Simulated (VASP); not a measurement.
# BeS in VASP: further runs

Runs on BeS. Level: PBE. Tasks: single point.

Program: VASP 6.6.1. These are calculated values, not measurements. Logs are shortened: lines on timing, memory, paths and dates and some standing lists are left out, and cuts for length are marked.

### Step 1. The cell of the first run

Symmetry: R3m, No. 160, trigonal system. Conventional cell: a = 3.411 Å, b = 3.411 Å, c = 7.851 Å, α = 90.00°, β = 90.00°, γ = 120.00°. Be (site symmetry 3m) has 4 S at 1.85 to 2.11 Å within 2.5 Å. S (site symmetry 3m) has 4 Be at 1.85 to 2.11 Å within 2.5 Å.

### Step 2. Single point, PBE (strained and its atoms moved)

Input file INCAR:

```
SYSTEM = BeS
  ALGO = Normal
  EDIFF = 1E-6
  ENCUT = 600
  GGA = PE
  GGA_COMPAT = .False.
  ISIF = 2
  ISMEAR = 0
  LASPH = .True.
  LCHARG = .True.
  LELF = .True.
  LREAL = .False.
  LVHAR = .True.
  LWAVE = .False.
  NBANDS = 11
  NELM = 120
  PREC = Accurate
  SIGMA = 0.02
```

Input file KPOINTS:

```
k-points
0
Gamma
  8 8 8
  0 0 0
```

Input file POSCAR:

```
BeS
1.0
    0.0000000000      2.4118807500      2.4118807500
    2.3148807500      0.0970000000      2.3148807500
    2.4118807500      2.4118807500      0.0000000000
Be S
1 1
Direct
   -0.0071424776      0.0214274327     -0.0071424776
    0.7571424776      0.7285725673      0.7571424776
```

Potentials or basis: VASP PAW PBE potentials, release 64 (Be, S).

On the command line:

```bash
cat potpaw_PBE.64/Be/POTCAR potpaw_PBE.64/S/POTCAR > POTCAR
mpirun -np 1 vasp_std > vasp.out
```

OUTCAR:

```text
SYSTEM = BeS
   EDIFF = 1E-6
   ENCUT = 600
   GGA = PE
   ISIF = 2
   ISMEAR = 0
   LASPH = .True.
   LREAL = .False.
   NELM = 120
   PREC = Accurate

 ion  position               nearest neighbor table
   1  0.993  0.021  0.993-   2 1.85   2 2.11   2 2.11   2 2.11
   2  0.757  0.729  0.757-   1 1.85   1 2.11   1 2.11   1 2.11

  LATTYP: Found a trigonal (rhomboedric) cell.
 ALAT       =     3.2751724800
 COS(alpha) =     0.4576953725

  Lattice vectors:

 A1 = (  -0.0970000000,  -2.3148807500,   2.3148807500)
 A2 = (   2.3148807500,  -2.3148807500,  -0.0970000000)
 A3 = (   2.3148807500,   0.0970000000,   2.3148807500)

Analysis of symmetry for initial positions (statically):
=====================================================================
 Subroutine PRICEL returns:
 Original cell was already a primitive cell.

 Routine SETGRP: Setting up the symmetry group for a
 trigonal (rhombohedral) supercell.

 Subroutine GETGRP returns: Found  6 space group operations
 (whereof  6 operations were pure point group operations)
 out of a pool of 12 trial point group operations.

The static configuration has the point symmetry C_3v.

Analysis of symmetry for dynamics (positions and initial velocities):
=====================================================================
 Subroutine PRICEL returns:
 Original cell was already a primitive cell.

 Routine SETGRP: Setting up the symmetry group for a
 trigonal (rhombohedral) supercell.

 Subroutine GETGRP returns: Found  6 space group operations
 (whereof  6 operations were pure point group operations)
 out of a pool of 12 trial point group operations.

The dynamic configuration has the point symmetry C_3v.

 Subroutine INISYM returns: Found  6 space group operations
 (whereof  6 operations are pure point group operations),
 and found     1 'primitive' translations

----------------------------------------------------------------------------------------

                                     Primitive cell

  volume of cell :      26.3678

  direct lattice vectors                    reciprocal lattice vectors
     0.000000000  2.411880750  2.411880750    -0.211743420  0.211743420  0.202870777
     2.314880750  0.097000000  2.314880750     0.220616064 -0.220616064  0.220616064
     2.411880750  2.411880750  0.000000000     0.202870777  0.211743420 -0.211743420

  length of vectors
     3.410914467  3.275172480  3.410914467     0.361700296  0.382118231  0.361700296

  position of ions in fractional coordinates (direct lattice)
     0.992857522  0.021427433  0.992857522
     0.757142478  0.728572567  0.757142478

  ion indices of the primitive-cell ions
   primitive index   ion index
                 1           1
                 2           2

----------------------------------------------------------------------------------------

 KPOINTS: k-points

Automatic generation of k-mesh.
 Grid dimensions read from file:
 generate k-points for:    8    8    8

 Generating k-lattice:

  Cartesian coordinates                     Fractional coordinates (reciprocal lattice)
    -0.026467928  0.026467928  0.025358847     0.125000000  0.000000000  0.000000000
     0.027577008 -0.027577008  0.027577008     0.000000000  0.125000000  0.000000000
     0.025358847  0.026467928 -0.026467928     0.000000000  0.000000000  0.125000000

  Length of vectors
     0.045212537  0.047764779  0.045212537

  Shift w.r.t. Gamma in fractional coordinates (k-lattice)
     0.000000000  0.000000000  0.000000000

 Subroutine IBZKPT returns following result:
 ===========================================

 Found     65 irreducible k-points:

 Following reciprocal coordinates:
            Coordinates               Weight
  0.000000  0.000000  0.000000      1.000000
  0.125000  0.000000  0.000000      6.000000
  0.250000  0.000000  0.000000      6.000000
  0.375000 -0.000000  0.000000      6.000000
  0.500000  0.000000  0.000000      3.000000
  0.000000  0.125000  0.000000      2.000000
[... 16 lines left out ...]
  0.125000  0.375000  0.000000      6.000000
  0.250000  0.375000  0.000000      6.000000
 [... further k-points ...]
   k-points           NKPTS =     65   k-points in BZ     NKDIM =     65   number of bands    NBANDS=     11
   number of dos      NEDOS =    301   number of ions     NIONS =      2
   total plane-waves  NPLWV =  21952
   dimension x,y,z NGX =    28 NGY =   28 NGZ =   28
   dimension x,y,z NGXF=    56 NGYF=   56 NGZF=   56
   ions per type =               1   1
   NGX,Y,Z   is equivalent  to a cutoff of  13.65, 14.21, 13.65 a.u.
   NGXF,Y,Z  is equivalent  to a cutoff of  27.29, 28.43, 27.29 a.u.
 SYSTEM =  BeS
   PREC   = accura    normal or accurate (medium, high low for compatibility)
   ISTART =      0    job   : 0-new  1-cont  2-samecut
   ICHARG =      2    charge: 1-file 2-atom 10-const
   ISPIN  =      1    spin polarized calculation?
   LNONCOLLINEAR =      F non collinear calculations
   LSORBIT =      F    spin-orbit coupling
   LASPH  =      T    aspherical Exc in radial PAW
   ENCUT  =  600.0 eV  44.10 Ry    6.64 a.u.   6.81  6.54  6.81*2*pi/ulx,y,z
   NELM   =    120;   NELMIN=  2; NELMDL= -5     # of ELM steps
   EDIFF  = 0.1E-05   stopping-criterion for ELM
   LREAL  =      F    real-space projection
   EDIFFG = 0.1E-04   stopping-criterion for IOM
   NSW    =      0    number of steps for IOM
   IBRION =     -1    ionic relax: 0-MD 1-quasi-New 2-CG
   NFREE  =      0    steps in history (QN), initial steepest desc. (CG)
   ISIF   =      2    stress and relaxation
   ISYM   =      2    0-nonsym 1-usesym 2-fastsym
   POTIM  = 0.5000    time-step for ionic-motion
   TEBEG  =    0.0;   TEEND  =   0.0 temperature during run
   PSTRESS=    0.0 pullay stress
   NELECT =       8.0000    total number of electrons
   NUPDOWN=      -1.0000    fix difference up-down
   EMIN   =  10.00;   EMAX   =-10.00  energy-range for DOS
   EFERMI =   0.00;   METHOD = LEGACY
   ISMEAR =     0;   SIGMA  =   0.02  broadening in eV -4-tet -1-fermi 0-gaus
   EFERMI_NEDOS =   21; number of points for ismear=-14 and -15
   IALGO  =     38    algorithm
   IMIX   =      4    mixing-type and parameters
     AMIX     =   0.40;   BMIX     =  1.00
     AMIX_MAG =   1.60;   BMIX_MAG =  1.00
  volume/ion in A,a.u.               =      13.18        88.97
  Fermi-wavevector in a.u.,A,eV,Ry     =   1.100052  2.078797 16.464614  1.210115
  Thomas-Fermi vector in A             =   2.236457
   LORBIT       =      0    0 simple, 1 ext, 2 COOP (PROOUT), +10 PAW based schemes
   GGA     = PE    functional components
   LHFCALC =     F    Hartree Fock is set to
   AEXX    =    0.0000 exact exchange contribution
   IVDW    =     0    specifies the selected vdW correction
   LEPSILON=     F    determine dielectric tensor
   LRPA    =     F    only Hartree local field effects (RPA)
 non-spin polarized calculation
 Gauss-broadening in eV      SIGMA  =   0.02
  energy-cutoff  :      600.00
  volume of cell :       26.37
 maximum number of plane-waves:       890
   NGX = 13   NGY = 13   NGZ = 13

 number of electron       8.0000000 magnetization

 Free energy of the ion-electron system (eV)
  ---------------------------------------------------
  ext. energy  EPLUGINS =         0.00000000
  ---------------------------------------------------
  free energy    TOTEN  =        -9.70512739 eV

  energy without entropy =       -9.70512739  energy(sigma->0) =       -9.70512739

 E-fermi :   5.2625     XC(G=0): -10.0467

 val. band max:        5.1352372466   @ k =   0.0000   0.0000   0.0000
 cond. band min:       7.9058349211   @ k =   0.5000   0.5000   0.0000
 fundamental gap:      2.7705976745
 Fermi energy:         5.2625431457

 k-point     1 :       0.0000    0.0000    0.0000
  band No.  band energies     occupation
      1      -9.2641      2.00000
      2       4.6066      2.00000
      3       5.1352      2.00000
      4       5.1352      2.00000
      5      10.1692      0.00000
      6      10.1692      0.00000
      7      10.6944      0.00000
      8      12.5843      0.00000
      9      18.0475      0.00000
     10      18.0475      0.00000
     11      20.4059      0.00000

 k-point     2 :       0.1250    0.0000    0.0000
  band No.  band energies     occupation
      1      -9.0759      2.00000
      2       3.6340      2.00000
      3       4.5401      2.00000
      4       4.9657      2.00000
      5      10.4424      0.00000
      6      10.4931      0.00000
      7      11.6009      0.00000
      8      13.1752      0.00000
      9      17.2872      0.00000
     10      17.4489      0.00000
     11      20.2737      0.00000

 k-point     3 :       0.2500    0.0000    0.0000
  band No.  band energies     occupation
      1      -8.5548      2.00000
      2       1.3786      2.00000
      3       4.0841      2.00000
      4       4.6334      2.00000
      5      10.7226      0.00000
      6      10.7993      0.00000
      7      12.5598      0.00000
      8      14.8923      0.00000
      9      17.0461      0.00000
     10      17.2583      0.00000
     11      19.9488      0.00000

 k-point     4 :       0.3750   -0.0000    0.0000
  band No.  band energies     occupation
      1      -7.8839      2.00000
      2      -0.5087      2.00000
      3       3.7302      2.00000
      4       4.3734      2.00000
      5      10.7528      0.00000
      6      10.7796      0.00000
      7      12.7282      0.00000
      8      16.2330      0.00000
      9      18.3731      0.00000
     10      18.4285      0.00000
     11      20.6312      0.00000
[... 239 lines left out ...]
 k-point    22 :       0.0000    0.3750    0.0000
  band No.  band energies     occupation
      1      -7.6387      2.00000
      2      -0.5215      2.00000
      3       3.7464      2.00000
      4       3.7464      2.00000
      5      10.3252      0.00000
      6      11.6720      0.00000
      7      11.6720      0.00000
      8      16.3818      0.00000
      9      18.2060      0.00000
     10      18.2060      0.00000
     11      19.4429      0.00000

 k-point    23 :       0.1250    0.3750    0.0000
  band No.  band energies     occupation
      1      -7.7771      2.00000
      2       0.1292      2.00000
      3       3.2683      2.00000
      4       3.5220      2.00000
      5      10.4231      0.00000
      6      11.7796      0.00000
      7      12.8088      0.00000
      8      14.1144      0.00000
      9      18.3467      0.00000
     10      19.0235      0.00000
     11      20.0518      0.00000

 k-point    24 :       0.2500    0.3750    0.0000
  band No.  band energies     occupation
      1      -7.6641      2.00000
      2       0.6110      2.00000
      3       2.6401      2.00000
      4       2.8862      2.00000
      5       9.2771      0.00000
      6      11.3855      0.00000
      7      14.1151      0.00000
      8      14.8010      0.00000
      9      19.3019      0.00000
     10      19.9466      0.00000
     11      22.1121      0.00000

 [... further k-points ...]

------------------------ aborting loop because EDIFF is reached ----------------------------------------

  FORCE on cell =-STRESS in cart. coord.  units (eV):
  Direction    XX          YY          ZZ          XY          YZ          ZX
  --------------------------------------------------------------------------------------
  -------------------------------------------------------------------------------------
  Total        2.3253926      2.3253926      2.3253926     -1.7392986     -1.7392986      1.7392986
  in kB      141.2968011    141.2968011    141.2968011   -105.6842305   -105.6842305    105.6842305
  external PRESSURE =     141.2968011 kB  Pullay stress =       0.0000000 kB

 VOLUME and BASIS-vectors are now :
 -----------------------------------------------------------------------------
  energy-cutoff  :      600.00
  volume of cell :       26.37
      direct lattice vectors                 reciprocal lattice vectors
     0.000000000  2.411880750  2.411880750    -0.211743420  0.211743420  0.202870777
     2.314880750  0.097000000  2.314880750     0.220616064 -0.220616064  0.220616064
     2.411880750  2.411880750  0.000000000     0.202870777  0.211743420 -0.211743420

 POSITION                                       TOTAL-FORCE (eV/Angst)
 -----------------------------------------------------------------------------------
      2.44426      4.79139      2.44426        -1.490255      1.490255     -1.490255
      3.51270      3.72295      3.51270         1.490255     -1.490255      1.490255
 -----------------------------------------------------------------------------------
    total drift:                                0.000019     -0.000019      0.000019

  FREE ENERGIE OF THE ION-ELECTRON SYSTEM (eV)
  ---------------------------------------------------
  free  energy   TOTEN  =        -9.7051273904 eV

  energy  without entropy=       -9.7051273904  energy(sigma->0) =       -9.70512739
```

Wall time 48 s (1 thread of Intel Xeon 8259CL, shared host); peak memory 0.16 GiB.

What came out:

* Free energy: -9.7051 eV
* Pressure: 14.1 GPa
* Largest force: 2.581 eV/Å
* Band gap on the k mesh: 2.77 eV (least direct gap 5.03 eV)

Forces in eV/Å, atoms in the order of the input:
```
Be  -1.490  1.490 -1.490
S    1.490 -1.490  1.490
```

Stress tensor (GPa, compression positive):
```
 14.13 -10.57  10.57
-10.57  14.13 -10.57
 10.57 -10.57  14.13
```

Levels at points of the mesh, in eV from the valence-band top:
```
           k point  band 2  band 3  band 4  band 5  band 6  band 7
(0.00, 0.00, 0.00)   -0.53    0.00    0.00    5.03    5.03    5.56
(0.50, 0.00, 0.00)   -6.42   -1.53   -0.85    5.52    5.64    7.54
(0.00, 0.50, 0.00)   -6.52   -1.55   -1.55    5.18    6.37    6.37
(0.50, 0.50, 0.00)   -5.60   -3.22   -2.85    2.77    4.73   13.02
```

Caveat: the cell differs from its parent crystal (strained and its atoms moved); the cell stands under pressure; forces of over 1 eV/Å act on the atoms, so gaps and moduli don't describe the material at rest.

(Continued in part 2 of 2.)
